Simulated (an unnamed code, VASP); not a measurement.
# Two plane-wave programs on BaF2

The input INCAR:

```
ALGO = Normal ; EDIFF = 1E-6
ENCUT = 1350 ; GGA = PE
GGA_COMPAT = False ; ISIF = 2
ISMEAR = 0 ; LASPH = True
LCHARG = False ; LREAL = False
LWAVE = False ; NBANDS = 19
NELM = 120 ; PREC = Accurate
SIGMA = 0.1
```

Contents of KPOINTS:

```
k-points
0
Gamma
  4 4 4
```

Contents of POSCAR:

```
BaF2
1.0
    0.0000000000      3.1128654085      3.1128654085
    3.1128654085      0.0000000000      3.1128654085
    3.1128654085      3.1128654085      0.0000000000
Ba F
1 2
Direct
    0.0000000000      0.0000000000      0.0000000000
    0.2500000000      0.2500000000      0.2500000000
    0.7500000000      0.7500000000      0.7500000000
```

Input for the unnamed code:

```yaml
crystal:
  lattice:
    - [0.0, 3.1128654085, 3.1128654085]
    - [3.1128654085, 0.0, 3.1128654085]
    - [3.1128654085, 3.1128654085, 0.0]
  atoms:
    - { symbol: Ba, position: [0.0, 0.0, 0.0] }
    - { symbol: F, position: [0.25, 0.25, 0.25] }
    - { symbol: F, position: [0.75, 0.75, 0.75] }
basis:
  ecutwfc: 420
kpoints:
  mp_grid: { grid: [4, 4, 4] }
hamiltonian:
  xc: pbe
scf:
  occupations: { method: gaussian, width: 0.1 }
output:
  forces: true
  stress: true
  eigenvalues: true
```

Alike in both runs: task single point; functional PBE; k mesh 4 × 4 × 4; occupations gaussian, width 0.1 eV; no spin polarisation.

```csv
,VASP,unnamed code
version,VASP 6.6.1,unnamed code
potentials or method,"VASP PAW PBE potentials, release 64 (Ba_sv, F_h)","scalar-relativistic, plane waves, PAW"
plane-wave cutoff (eV),1350,420
valence electrons in the cell,24,24
```

VASP gave:

* gap on the k mesh at the Fermi level (eV): 6.72
* least direct gap on the mesh (eV): 6.79
* pressure (GPa): 1.5

Problem. Estimate the unnamed code's values.

Solution. gap on the k mesh at the Fermi level (eV): 6.77; least direct gap on the mesh (eV): 6.86; pressure (GPa): 0.5.

The k mesh is coarse, so the values compare programs but aren't converged. Spin-orbit coupling is off throughout.

Time and hardware:

|  | unnamed code | VASP |
| --- | --- | --- |
| wall time | 2.6 s | not given |
| run on | 1 thread | 1 core |
| processor | not recorded | AMD EPYC 7R43 (Zen 3) |
| launch command | `dft run input.yaml --threads 1 --pin off --max-ram 1331MiB --backend cpu --events-out ev --progress --plain --runs-dir out` | `mpirun -np 1 vasp_std > vasp.out` |

Each time is that of a single run on a host shared with other jobs, which can slow it. A time includes anything else that the run computed. The unnamed code was a development build. These times show the scale of the cost.
